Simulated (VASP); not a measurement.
# W (Im-3m) in VASP: single point with PBE+D4

Aim: the single point of W with PBE+D4.

Program: VASP 6.6.1. These are calculated values, not measurements. Logs are shortened: lines on timing, memory, paths and dates and some standing lists are left out, and cuts for length are marked.

### Step 1. The cell of the first run

It takes space group Im-3m (No. 229, cubic). Conventional cell: a = 3.161 Å, b = 3.161 Å, c = 3.161 Å, α = 90.00°, β = 90.00°, γ = 90.00°. Within 3.6 Å of W (site symmetry m-3m) lie 14 W at 2.74 to 3.16 Å.

### Step 2. Single point, PBE+D4

Input file INCAR:

```
PREC = Accurate ; ENCUT = 500
EDIFF = 1E-6 ; ISMEAR = 0
SIGMA = 0.1 ; LREAL = F
LASPH = T ; NELM = 120
ALGO = Normal ; ISIF = 2
LWAVE = F ; LCHARG = F
GGA = PE ; IVDW = 13
NBANDS = 13 ; GGA_COMPAT = F
```

Input file KPOINTS:

```
regular mesh
0
Gamma
  18 18 18
```

Input file POSCAR:

```
W
1.0
   -1.5804827917      1.5804827917      1.5804827917
    1.5804827917     -1.5804827917      1.5804827917
    1.5804827917      1.5804827917     -1.5804827917
W
1
Direct
    0.0000000000      0.0000000000      0.0000000000
```

Potentials or basis: VASP PAW PBE potentials, release 64 (W_sv).

On the command line:

```
$ cat potpaw_PBE.64/W_sv/POTCAR > POTCAR
$ mpirun -np 1 vasp_std > vasp.out
```

OUTCAR:

```text
PREC = Accurate
   ENCUT = 500
   EDIFF = 1E-6
   ISMEAR = 0
   LREAL = F
   LASPH = T
   NELM = 120
   ISIF = 2
   GGA = PE
   IVDW = 13

 ion  position               nearest neighbor table
   1  0.000  0.000  0.000-

  LATTYP: Found a body centered cubic cell.
 ALAT       =     3.1609655834

  Lattice vectors:

 A1 = (  -1.5804827917,   1.5804827917,   1.5804827917)
 A2 = (   1.5804827917,  -1.5804827917,   1.5804827917)
 A3 = (   1.5804827917,   1.5804827917,  -1.5804827917)

Analysis of symmetry for initial positions (statically):
=====================================================================
 Subroutine PRICEL returns:
 Original cell was already a primitive cell.

 Routine SETGRP: Setting up the symmetry group for a
 body centered cubic supercell.

 Subroutine GETGRP returns: Found 48 space group operations
 (whereof 48 operations were pure point group operations)
 out of a pool of 48 trial point group operations.

The static configuration has the point symmetry O_h .

Analysis of symmetry for dynamics (positions and initial velocities):
=====================================================================
 Subroutine PRICEL returns:
 Original cell was already a primitive cell.

 Routine SETGRP: Setting up the symmetry group for a
 body centered cubic supercell.

 Subroutine GETGRP returns: Found 48 space group operations
 (whereof 48 operations were pure point group operations)
 out of a pool of 48 trial point group operations.

The dynamic configuration has the point symmetry O_h .

 Subroutine INISYM returns: Found 48 space group operations
 (whereof 48 operations are pure point group operations),
 and found     1 'primitive' translations

----------------------------------------------------------------------------------------

                                     Primitive cell

  volume of cell :      15.7917

  direct lattice vectors                    reciprocal lattice vectors
    -1.580482792  1.580482792  1.580482792     0.000000000  0.316359028  0.316359028
     1.580482792 -1.580482792  1.580482792     0.316359028  0.000000000  0.316359028
     1.580482792  1.580482792 -1.580482792     0.316359028  0.316359028  0.000000000

  length of vectors
     2.737476496  2.737476496  2.737476496     0.447399228  0.447399228  0.447399228

  position of ions in fractional coordinates (direct lattice)
     0.000000000  0.000000000  0.000000000

  ion indices of the primitive-cell ions
   primitive index   ion index
                 1           1

----------------------------------------------------------------------------------------

 KPOINTS: regular mesh

Automatic generation of k-mesh.
 Grid dimensions read from file:
 generate k-points for:   18   18   18

 Generating k-lattice:

  Cartesian coordinates                     Fractional coordinates (reciprocal lattice)
     0.000000000  0.017575502  0.017575502     0.055555556  0.000000000  0.000000000
     0.017575502  0.000000000  0.017575502     0.000000000  0.055555556  0.000000000
     0.017575502  0.017575502  0.000000000     0.000000000  0.000000000  0.055555556

  Length of vectors
     0.024855513  0.024855513  0.024855513

  Shift w.r.t. Gamma in fractional coordinates (k-lattice)
     0.000000000  0.000000000  0.000000000

 Subroutine IBZKPT returns following result:
 ===========================================

 Found    195 irreducible k-points:

 Following reciprocal coordinates:
            Coordinates               Weight
  0.000000  0.000000  0.000000      1.000000
  0.055556  0.000000  0.000000     12.000000
  0.111111  0.000000  0.000000     12.000000
  0.166667  0.000000  0.000000     12.000000
  0.222222  0.000000  0.000000     12.000000
  0.277778  0.000000  0.000000     12.000000
[... 16 lines left out ...]
  0.333333  0.111111  0.000000     48.000000
  0.388889  0.111111  0.000000     48.000000
 [... further k-points ...]
   k-points           NKPTS =    195   k-points in BZ     NKDIM =    195   number of bands    NBANDS=     13
   number of dos      NEDOS =    301   number of ions     NIONS =      1
   total plane-waves  NPLWV =   8000
   dimension x,y,z NGX =    20 NGY =   20 NGZ =   20
   dimension x,y,z NGXF=    40 NGYF=   40 NGZF=   40
   ions per type =               1
   NGX,Y,Z   is equivalent  to a cutoff of  12.15, 12.15, 12.15 a.u.
   NGXF,Y,Z  is equivalent  to a cutoff of  24.29, 24.29, 24.29 a.u.
 SYSTEM =  unknown system
   PREC   = accura    normal or accurate (medium, high low for compatibility)
   ISTART =      0    job   : 0-new  1-cont  2-samecut
   ICHARG =      2    charge: 1-file 2-atom 10-const
   ISPIN  =      1    spin polarized calculation?
   LNONCOLLINEAR =      F non collinear calculations
   LSORBIT =      F    spin-orbit coupling
   LASPH  =      T    aspherical Exc in radial PAW
   ENCUT  =  500.0 eV  36.75 Ry    6.06 a.u.   4.99  4.99  4.99*2*pi/ulx,y,z
   NELM   =    120;   NELMIN=  2; NELMDL= -5     # of ELM steps
   EDIFF  = 0.1E-05   stopping-criterion for ELM
   LREAL  =      F    real-space projection
   EDIFFG = 0.1E-04   stopping-criterion for IOM
   NSW    =      0    number of steps for IOM
   IBRION =     -1    ionic relax: 0-MD 1-quasi-New 2-CG
   NFREE  =      0    steps in history (QN), initial steepest desc. (CG)
   ISIF   =      2    stress and relaxation
   ISYM   =      2    0-nonsym 1-usesym 2-fastsym
   POTIM  = 0.5000    time-step for ionic-motion
   TEBEG  =    0.0;   TEEND  =   0.0 temperature during run
   PSTRESS=    0.0 pullay stress
   NELECT =      14.0000    total number of electrons
   NUPDOWN=      -1.0000    fix difference up-down
   EMIN   =  10.00;   EMAX   =-10.00  energy-range for DOS
   EFERMI =   0.00;   METHOD = LEGACY
   ISMEAR =     0;   SIGMA  =   0.10  broadening in eV -4-tet -1-fermi 0-gaus
   EFERMI_NEDOS =   21; number of points for ismear=-14 and -15
   IALGO  =     38    algorithm
   IMIX   =      4    mixing-type and parameters
     AMIX     =   0.40;   BMIX     =  1.00
     AMIX_MAG =   1.60;   BMIX_MAG =  1.00
  volume/ion in A,a.u.               =      15.79       106.57
  Fermi-wavevector in a.u.,A,eV,Ry     =   1.572683  2.971939 33.651704  2.473330
  Thomas-Fermi vector in A             =   2.674080
   LORBIT       =      0    0 simple, 1 ext, 2 COOP (PROOUT), +10 PAW based schemes
   GGA     = PE    functional components
   LHFCALC =     F    Hartree Fock is set to
   AEXX    =    0.0000 exact exchange contribution
   IVDW    =    13    specifies the selected vdW correction
   LEPSILON=     F    determine dielectric tensor
   LRPA    =     F    only Hartree local field effects (RPA)
 non-spin polarized calculation
 Gauss-broadening in eV      SIGMA  =   0.10
  energy-cutoff  :      500.00
  volume of cell :       15.79
 maximum number of plane-waves:       418
   NGX =  9   NGY =  9   NGZ =  9

 number of electron      14.0000004 magnetization

 Free energy of the ion-electron system (eV)
  ---------------------------------------------------
  ext. energy  EPLUGINS =         0.00000000
  ---------------------------------------------------
  free energy    TOTEN  =       -12.94258557 eV

  energy without entropy =      -12.93913423  energy(sigma->0) =      -12.94085990

 E-fermi :  11.4955     XC(G=0): -13.6619

 val. band max:       11.4924401107   @ k =  -0.2778   0.3333   0.2222
 cond. band min:      11.5066036553   @ k =   0.5000   0.5000   0.2222
 fundamental gap:      0.0141635446
 Fermi energy:        11.4954819427

 k-point     1 :       0.0000    0.0000    0.0000
  band No.  band energies     occupation
      1     -62.6759      2.00000
      2     -26.2325      2.00000
      3     -26.2325      2.00000
      4     -26.2325      2.00000
      5       1.8402      2.00000
      6      10.2653      2.00000
      7      10.2653      2.00000
      8      10.2653      2.00000
      9      13.7711      0.00000
     10      13.7711      0.00000
     11      26.0240      0.00000
     12      26.0240      0.00000
     13      26.0240      0.00000

 k-point     2 :       0.0556    0.0000    0.0000
  band No.  band energies     occupation
      1     -62.6719      2.00000
      2     -26.2752      2.00000
      3     -26.2458      2.00000
      4     -26.2327      2.00000
      5       1.9908      2.00000
      6      10.1730      2.00000
      7      10.2448      2.00000
      8      10.4105      2.00000
      9      13.6212      0.00000
     10      13.7716      0.00000
     11      26.1542      0.00000
     12      26.2802      0.00000
     13      26.3984      0.00000

 k-point     3 :       0.1111    0.0000    0.0000
  band No.  band energies     occupation
      1     -62.6602      2.00000
      2     -26.3967      2.00000
      3     -26.2838      2.00000
      4     -26.2334      2.00000
      5       2.4259      2.00000
      6       9.9179      2.00000
      7      10.1556      2.00000
      8      10.8412      2.00000
      9      13.3010      0.00000
     10      13.7808      0.00000
     11      26.4817      0.00000
     12      27.0249      0.00000
     13      27.3550      0.00000
[... 305 lines left out ...]
 k-point    23 :       0.3333    0.1111    0.0000
  band No.  band energies     occupation
      1     -62.5506      2.00000
      2     -27.3669      2.00000
      3     -26.6476      2.00000
      4     -26.2962      2.00000
      5       5.6470      2.00000
      6       8.2099      2.00000
      7      10.1797      2.00000
      8      13.4561      0.00000
      9      14.6499      0.00000
     10      16.9124      0.00000
     11      23.5689      0.00000
     12      24.8930      0.00000
     13      29.3992      0.00000

 k-point    24 :       0.3889    0.1111    0.0000
  band No.  band energies     occupation
      1     -62.5394      2.00000
      2     -27.4562      2.00000
      3     -26.6917      2.00000
      4     -26.2977      2.00000
      5       5.6403      2.00000
      6       8.0675      2.00000
      7      10.9143      2.00000
      8      13.5420      0.00000
      9      14.8814      0.00000
     10      17.9640      0.00000
     11      22.4797      0.00000
     12      24.0877      0.00000
     13      28.3787      0.00000

 [... further k-points ...]

------------------------ aborting loop because EDIFF is reached ----------------------------------------

  DFT-D4 for vdW energy calculation

  Edisp (eV):   -0.72451

  FORCE on cell =-STRESS in cart. coord.  units (eV):
  Direction    XX          YY          ZZ          XY          YZ          ZX
  --------------------------------------------------------------------------------------
  -------------------------------------------------------------------------------------
  Total       0.05028     0.05028     0.05028     0.00000    -0.00000     0.00000
  in kB       5.10161     5.10161     5.10161     0.00000    -0.00000     0.00000
  external pressure =        5.10 kB  Pullay stress =        0.00 kB

 VOLUME and BASIS-vectors are now :
 -----------------------------------------------------------------------------
  energy-cutoff  :      500.00
  volume of cell :       15.79
      direct lattice vectors                 reciprocal lattice vectors
    -1.580482792  1.580482792  1.580482792     0.000000000  0.316359028  0.316359028
     1.580482792 -1.580482792  1.580482792     0.316359028  0.000000000  0.316359028
     1.580482792  1.580482792 -1.580482792     0.316359028  0.316359028  0.000000000

 POSITION                                       TOTAL-FORCE (eV/Angst)
 -----------------------------------------------------------------------------------
      0.00000      0.00000      0.00000        -0.000000     -0.000000      0.000000
 -----------------------------------------------------------------------------------
    total drift:                                0.000000      0.000000      0.000000

  FREE ENERGIE OF THE ION-ELECTRON SYSTEM (eV)
  ---------------------------------------------------
  free  energy   TOTEN  =       -13.6670976854 eV

  energy  without entropy=      -13.6636463508  energy(sigma->0) =      -13.66537202
```

Wall time 17 s (1 thread of Intel Xeon 8481C, shared host); peak memory 0.15 GiB.

Results:

```yaml
Free_energy: -13.6671 eV
Pressure: 0.5 GPa
Band_gap_on_the_k_mesh: zero (bands 7 and 8 overlap by 6.43 eV)
Dispersion_energy_per_atom: -0.725 eV
```

Levels at points of the mesh, in eV from the Fermi level:
```tsv
k point	band 3	band 4	band 5	band 6	band 7	band 8	band 9	band 10	band 11	band 12
(0.00, 0.00, 0.00)	-37.73	-37.73	-9.66	-1.23	-1.23	-1.23	2.28	2.28	14.53	14.53
(0.50, 0.00, 0.00)	-38.15	-37.74	-6.30	-3.58	0.69	2.17	3.16	6.19	11.15	11.50
(0.50, 0.50, 0.50)	-38.64	-38.64	-5.86	-5.86	5.20	5.20	5.20	8.28	8.28	8.28
```

Caveat: spin-orbit coupling is left out, which moves the levels of the heavy elements.
